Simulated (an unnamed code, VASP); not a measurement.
## C in VASP and in the unnamed code

```
C
1.0
     0.00000    2.11665    3.35975
     1.22278    0.00000    3.35975
     1.22278    2.11665    0.00000
C
2
Cartesian
  1.2228 0.7057 3.3597
  1.2228 3.5276 3.3597
```

Alike in both runs: functional LDA; k mesh 18 × 18 × 18; occupations gaussian, width 0.02 eV; no spin polarisation.

The unnamed code relaxed the structure, and its values are those at the end. VASP's run is a single point on that final structure, the one shown.

|  | VASP | unnamed code |
| --- | --- | --- |
| version | VASP 6.6.1 | unnamed code |
| potentials or method | VASP PAW LDA potentials, release 64 (C) | scalar-relativistic, plane waves, PAW |
| plane-wave cutoff (eV) | 520 | 420 |
| valence electrons in the cell | 8 | 8 |

The unnamed code gave:

| Quantity | Value |
| --- | --- |
| gap on the k mesh at the Fermi level (eV) | 0.08 |
| least direct gap on the mesh (eV) | 0.16 |
| pressure (GPa) | 0.0 |

Question: What did VASP give for the same quantities?

Answer: gap on the k mesh at the Fermi level (eV): 0.08; least direct gap on the mesh (eV): 0.16; pressure (GPa): 0.8.

LDA's correlation is that of Perdew and Zunger in VASP and of Perdew and Wang (1992) in the unnamed code.

Time and hardware:

- unnamed code: 54 s of wall time on 1 thread of an Arm Neoverse V2, started by `dft run input.yaml --threads 1 --pin off --max-ram 2560MiB --backend cpu --events-out ev --progress --plain --runs-dir out`.

Each run was timed once on a host shared with other jobs, which can slow it. The unnamed code's time covers its whole relaxation, of 6 steps. The unnamed code was a development build. These times show the scale of the cost.
